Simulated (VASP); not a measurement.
A run of VASP 6.6.1 is set up as follows.

The input POSCAR:

```
PtSe2
1.0
    3.7286503637      0.0000000000      0.0000000000
   -1.8643251819      3.2291059368      0.0000000000
    0.0000000000      0.0000000000      5.2771566385
Pt Se
1 2
Direct
    0.0000000000      0.0000000000      0.0000000000
    0.3333333333      0.6666666667      0.2462188963
    0.6666666667      0.3333333333      0.7537811037
```

INCAR.step1

```
PREC = Accurate ; ENCUT = 400
EDIFF = 1E-5 ; ISMEAR = -1
SIGMA = 0.02 ; LREAL = False
LASPH = True ; NELM = 120
ALGO = Normal ; ISIF = 2
LWAVE = True ; NBANDS = 18
GGA = PE ; GGA_COMPAT = False
```

File INCAR.step2:

```
PREC = Accurate ; ENCUT = 400
EDIFF = 1E-6 ; ISMEAR = -1
SIGMA = 0.02 ; LREAL = False
LASPH = True ; NELM = 120
ALGO = Normal ; ISIF = 2
LWAVE = False ; LCHARG = True
GGA = PE ; LHFCALC = True
AEXX = 0.2 ; HFSCREEN = 0.1
PRECFOCK = Normal ; LELF = True
LVHAR = True ; NBANDS = 18
ISTART = 1 ; GGA_COMPAT = False
```

KPOINTS

```
regular mesh
0
Gamma
  6 6 2
```

Potentials or basis: VASP PAW PBE potentials, release 64 (Pt, Se).

Command:

```sh
$ cat potpaw_PBE.64/Pt/POTCAR potpaw_PBE.64/Se/POTCAR > POTCAR
$ cp INCAR.step1 INCAR
$ mpirun -np 1 vasp_std > vasp.out
$ cp INCAR.step2 INCAR
$ mpirun -np 1 vasp_std > vasp.out
```

Problem. What does it give for the band gap on the k mesh?

Solution. 0.27 eV (least direct gap 1.75 eV).

Problem. Predict the largest force.

Solution. 0.235 eV/Å.

Forces on the atoms (eV/Å):
```
Pt   0.000  0.000  0.000
Se   0.000  0.000 -0.235
Se   0.000  0.000  0.235
```

Caveat: the k points lie up to 0.60 Å⁻¹ apart; the PAW data sets were made with another functional, which shifts forces and pressure a little; spin-orbit coupling is left out, which moves the levels of the heavy elements. A k mesh can miss the band edges.

Timing: the VASP run behind this (3 atoms in its input) took 17 min (wall time) on one MPI rank of virtual AMD Turin. The host was shared with other jobs, which can slow a run.
